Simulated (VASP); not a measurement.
A run of VASP 6.6.1 is set up as follows.

The input INCAR:

```
ALGO = Normal
EDIFF = 1E-6
ENCUT = 520
GGA = PE
ISIF = 2
ISMEAR = -1
LASPH = True
LCHARG = False
LREAL = Auto
LWAVE = False
NBANDS = 86
NELM = 60
PREC = Accurate
SIGMA = 0.0689
```

KPOINTS

```
Automatic mesh
0
Gamma
  2 2 2
  0.5 0.5 0.5
```

Contents of POSCAR:

```
InSb
1.0
    0.0000000000      6.1877359679     -6.1877359679
   -6.1877359679      0.0000000000     -6.1877359679
   -6.1877359679      6.1877359679      0.0000000000
In Sb
8 8
Direct
    0.5073679640      0.4929639881     -0.0001966794
   -0.0025115002      0.5029468801      0.0004032978
    0.5002606795     -0.0006787620      0.0004835371
   -0.0009404086      0.0055587375     -0.0117197955
    0.5040611002      0.4929022531      0.5013641526
   -0.0023645159      0.4958484033      0.5055805574
    0.5046611582      0.0023903735      0.4944281747
   -0.0111632914      0.0006686614      0.5075909050
    0.7487312038      0.7502218944      0.2562869535
    0.2522037960      0.7451853996      0.2483393778
    0.7473049148      0.2488734988      0.2481388198
    0.2498202102      0.2478123676      0.2557196216
    0.7479155581      0.7581690661      0.7420403882
    0.2457452949      0.7521547500      0.7608459741
    0.7546887140      0.2484397376      0.7495243049
    0.2541831145      0.2561209800      0.7410526279
```

Potentials or basis: VASP PAW PBE potentials, release 64 (In_d, Sb).

Launch:

```bash
$ cat potpaw_PBE.64/In_d/POTCAR potpaw_PBE.64/Sb/POTCAR > POTCAR
$ mpirun -np 1 vasp_std > vasp.out
```

Q: Predict the pressure.

A: -1.1 GPa.

Q: Estimate the band gap on the k mesh.

A: Zero (filled and empty bands overlap).

Q: What does it give for the largest force?

A: 0.394 eV/Å.

Forces in eV/Å, atoms in the order of the input:
```
In  -0.111 -0.161  0.007
In   0.017  0.005  0.026
In  -0.054  0.007  0.086
In  -0.196  0.330  0.006
In  -0.142 -0.115 -0.163
In   0.000 -0.064 -0.155
In  -0.075 -0.053  0.197
In   0.278  0.086 -0.266
Sb   0.120 -0.059  0.060
Sb  -0.146 -0.045 -0.060
Sb   0.105  0.118 -0.246
Sb   0.109 -0.130  0.102
Sb  -0.006  0.173  0.208
Sb   0.330 -0.035 -0.066
Sb  -0.106 -0.188  0.097
Sb  -0.122  0.131  0.167
```

Caveat: the k points lie up to 0.44 Å⁻¹ apart; the atoms stand as in a frame of molecular dynamics; semilocal functionals underestimate gaps, so a narrow gap can read as zero; spin-orbit coupling is left out, which moves the levels of the heavy elements.

The PBE single point behind this (16 atoms in its input) took 36 min on one MPI rank of Intel Xeon 8259CL. The host was shared with other jobs, which can slow a run.
